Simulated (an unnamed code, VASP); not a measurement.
TaS2: VASP beside the unnamed code

File INCAR:

```
PREC     = Accurate       # precision mode
ENCUT    = 400            # plane-wave cutoff, eV
EDIFF    = 1E-6           # SCF threshold, eV
ISMEAR   = 0              # smearing method
SIGMA    = 0.04           # smearing width, eV
LREAL    = F              # projectors in reciprocal space
LASPH    = T              # aspherical terms in the spheres
NELM     = 120            # most SCF steps
ALGO     = Normal         # electronic algorithm
ISIF     = 2              # what is computed and relaxed
LWAVE    = F              # write WAVECAR
LCHARG   = F              # write CHGCAR
LDIPOL   = T            
IDIPOL   = 3            
DIPOL    = 0.5 0.5 0.376
GGA      = PS             # functional
IVDW     = 13             # dispersion correction
NBANDS   = 18             # bands
GGA_COMPAT= F            
NELMDL   = -8
```

Contents of KPOINTS:

```
Automatic mesh
0
Gamma
  12 12 1
```

POSCAR

```
TaS2
1.0
    3.2356025453      0.0000000000      0.0000000000
   -1.6178012726      2.8021140008      0.0000000000
    0.0000000000      0.0000000000     24.5200000000
S Ta
2 1
Direct
    0.6666666667      0.3333333333      0.3120796020
    0.6666666667      0.3333333333      0.4406759338
    0.3333333333      0.6666666667      0.3765068420
```

Input for the unnamed code:

```yaml
crystal:
  lattice:
    - [3.2356025453, 0.0, 0.0]
    - [-1.6178012726, 2.8021140008, 0.0]
    - [0.0, 0.0, 24.52]
  atoms:
    - { symbol: S, position: [0.6666666667, 0.3333333333, 0.312079602] }
    - { symbol: Ta, position: [0.3333333333, 0.6666666667, 0.376506842] }
    - { symbol: S, position: [0.6666666667, 0.3333333333, 0.4406759338] }
basis:
  ecutwfc: 420
kpoints:
  mp_grid: { grid: [12, 12, 1] }
hamiltonian:
  xc: pbesol
  dispersion: d4
  pseudopotentials: { kind: paw, paw: { folder: soft_1 } }
scf:
  occupations: { method: gaussian, width: 0.04 }
  n_extra_bands: 7
  max_iter: 160
output:
  forces: true
  eigenvalues: true
  write_density: true
  write_potential: true
  elf: true
  volumetric_format: npy
efield:
  axis: 3
  dipole_correction: true
```

Alike in both runs: task single point; functional PBEsol; dispersion D4; k mesh 12 × 12 × 1; occupations gaussian, width 0.04 eV; no spin polarisation.

```csv
,VASP,unnamed code
version,VASP 6.6.1,unnamed code
potentials or method,"VASP PAW PBE potentials, release 64 (S, Ta_pv), cutoff 400 eV","scalar-relativistic, plane waves, PAW"
valence electrons in the cell,23,25
```

VASP gave:

| Property | Result |
| --- | --- |
| gap on the k mesh at the Fermi level (eV) | none |
| rms of the force components (eV/Å) | 0.033 |

Question: Which values does the unnamed code return?

Answer: gap on the k mesh at the Fermi level (eV): none; rms of the force components (eV/Å): 0.035.

VASP's potentials were made for PBE, not for PBEsol, and the unnamed code warns of the same on its side. A gap of «none» marks a metal or a gap that the smearing closes. VASP's potentials hold 23 valence electrons a cell and the unnamed code's 25, so a difference there can come from the potentials and not from the codes. The unnamed code's warnings: xc potential rough in thin density.

Spin-orbit coupling is off throughout.

Cost of the runs:

- unnamed code: 6.3 s of wall time on 2 threads of an Intel Xeon Platinum 8259CL (Skylake/Cascade Lake), started by `dft run input.yaml --threads 2 --pin off --max-ram 5120MiB --backend cpu --events-out ev --progress --plain --runs-dir out`.

Each run was timed once on a host shared with other jobs, which can slow it. A run may also have computed things that aren't shown. The unnamed code was a development build. These times show the scale of the cost.
